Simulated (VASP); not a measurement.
## GaP: single point with PBE

The system is GaP.

```
Ga P
1.0
     0.00000    2.80415    2.80415
     2.75254    0.05161    2.75254
     2.75254    2.75254    0.05161
Ga P
1 1
Direct
  0.00000 0.00000 0.00000
  0.75000 0.75000 0.75000
```

```json
{
  "Program": "VASP 6.6.1",
  "Task": "single point",
  "Functional": "PBE",
  "Potentials or basis": "VASP PAW PBE potentials, release 64 (Ga_d, P)",
  "Cutoff": "500 eV",
  "k mesh": "8 × 8 × 8",
  "Occupations": "gaussian, width 0.05 eV",
  "Spin": "no spin polarisation",
  "Dipole correction": "no",
  "Further INCAR settings": "ALGO = Normal; EDIFF = 1e-06; NBANDS = 16"
}
```

The pressure is 0.2 GPa. The largest force is 0.249 eV/Å and the band gap on the k mesh is 1.37 eV, indirect (least direct gap 1.49 eV).

Forces in eV/Å, atoms in the order of the input:
```
Ga  -0.249  0.000  0.000
P    0.249  0.000  0.000
```

Stress tensor (GPa, compression positive):
```
 0.11  0.00  0.00
 0.00  0.18 -3.10
 0.00 -3.10  0.18
```

Levels at points of the mesh, in eV from the valence-band top:
```
           k point  band 5  band 6  band 7  band 8  band 9  band 10  band 11  band 12  band 13  band 14
(0.00, 0.00, 0.00)  -14.47  -12.33   -0.11   -0.07    0.00     1.48     3.58     3.89     4.10     8.64
(0.50, 0.00, 0.00)  -14.47  -10.46   -6.50   -1.05   -1.05     1.67     4.60     4.89     8.22    10.53
(0.00, 0.50, 0.00)  -14.47  -10.26   -6.55   -1.22   -1.20     1.37     4.46     4.75     8.11    10.65
(0.50, 0.50, 0.00)  -14.45   -9.50   -6.68   -2.64   -2.64     1.66     1.79    10.11    10.26    11.05
(0.00, 0.50, 0.50)  -14.45   -9.51   -6.67   -2.81   -2.45     1.49     1.97    10.28    10.37    10.86
```

Run time: 100 s on 1 thread of Intel Xeon 8259CL, on a shared host, peak memory 0.2 GiB.

A k mesh can miss the band edges. Expect the measured gap to be larger: semilocal functionals such as PBE lack the derivative discontinuity.
